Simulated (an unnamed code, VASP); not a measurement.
Two plane-wave programs on Zr2N

INCAR

```
PREC = Accurate
ENCUT = 600
EDIFF = 1E-6
ISMEAR = 0
SIGMA = 0.1
LREAL = F
LASPH = T
NELM = 80
ALGO = Normal
ISIF = 3
LWAVE = F
LCHARG = F
GGA = PS
IBRION = 2
NSW = 80
EDIFFG = -0.01
```

KPOINTS

```
Automatic mesh
0
Gamma
  1 1 1
```

File POSCAR:

```
Zr2N
1.0
    5.4130027300      0.0000000000      0.0000000000
    0.0000000000      5.4130027300      0.0000000000
    0.0000000000      0.0000000000      3.3077891900
Zr N
4 2
Direct
    0.2961254600      0.2961254600      0.0000000000
    0.7038745400      0.7038745400      0.0000000000
    0.7961254600      0.2038745400      0.5000000000
    0.2038745400      0.7961254600      0.5000000000
    0.0000000000      0.0000000000      0.0000000000
    0.5000000000      0.5000000000      0.5000000000
```

Input for the unnamed code:

```yaml
crystal:
  lattice:
    - [5.41300273, 0.0, 0.0]
    - [0.0, 5.41300273, 0.0]
    - [0.0, 0.0, 3.30778919]
  atoms:
    - { symbol: Zr, position: [0.29612546, 0.29612546, 0.0] }
    - { symbol: Zr, position: [0.70387454, 0.70387454, 0.0] }
    - { symbol: Zr, position: [0.79612546, 0.20387454, 0.5] }
    - { symbol: Zr, position: [0.20387454, 0.79612546, 0.5] }
    - { symbol: "N", position: [0.0, 0.0, 0.0] }
    - { symbol: "N", position: [0.5, 0.5, 0.5] }
basis:
  ecutwfc: 420
kpoints:
  mp_grid: { grid: [1, 1, 1] }
hamiltonian:
  xc: pbesol
scf:
  occupations: { method: gaussian, width: 0.1 }
output:
  forces: true
  stress: true
  eigenvalues: true
relax:
  adjacent_minimum: "off"
  f_tol: 0.01
  max_steps: 60
  cell: { stress_tol: 0.05 }
```

Alike in both runs: task relaxation of cell and atoms; functional PBEsol; k mesh 1 × 1 × 1; occupations gaussian, width 0.1 eV; no spin polarisation.

|  | VASP | unnamed code |
| --- | --- | --- |
| version | VASP 6.6.1 | unnamed code |
| potentials or method | VASP PAW PBE potentials, release 64 (Zr_sv, N) | scalar-relativistic, plane waves, PAW |
| plane-wave cutoff (eV) | 600 | 420 |
| valence electrons in the cell | 58 | 58 |

The unnamed code gave:

| Property | Result |
| --- | --- |
| gap on the k mesh at the Fermi level, each at its own relaxed structure (eV) | 0.57 |
| relaxed volume (Å³/atom) | 14.80 |
| relaxed length of the cell vector where the two differ most in proportion (Å) | 4.806 |

Problem. Which values does VASP return?

Solution. gap on the k mesh at the Fermi level, each at its own relaxed structure (eV): 0.56; relaxed volume (Å³/atom): 14.82; relaxed length of the cell vector where the two differ most in proportion (Å): 4.809.

VASP's potentials were made for PBE, not for PBEsol.

The k mesh is coarse, so the values compare programs but aren't converged.

Run times:

- unnamed code: 8.8 s of wall time on 1 thread of an Arm Neoverse V1, started by `dft run input.yaml --threads 1 --pin off --max-ram 2560MiB --backend cpu --events-out ev --progress --plain --runs-dir out`.

Each time is that of a single run on a shared host, so it is rough. The unnamed code's time covers its whole relaxation, of 14 steps. The unnamed code was a development build.
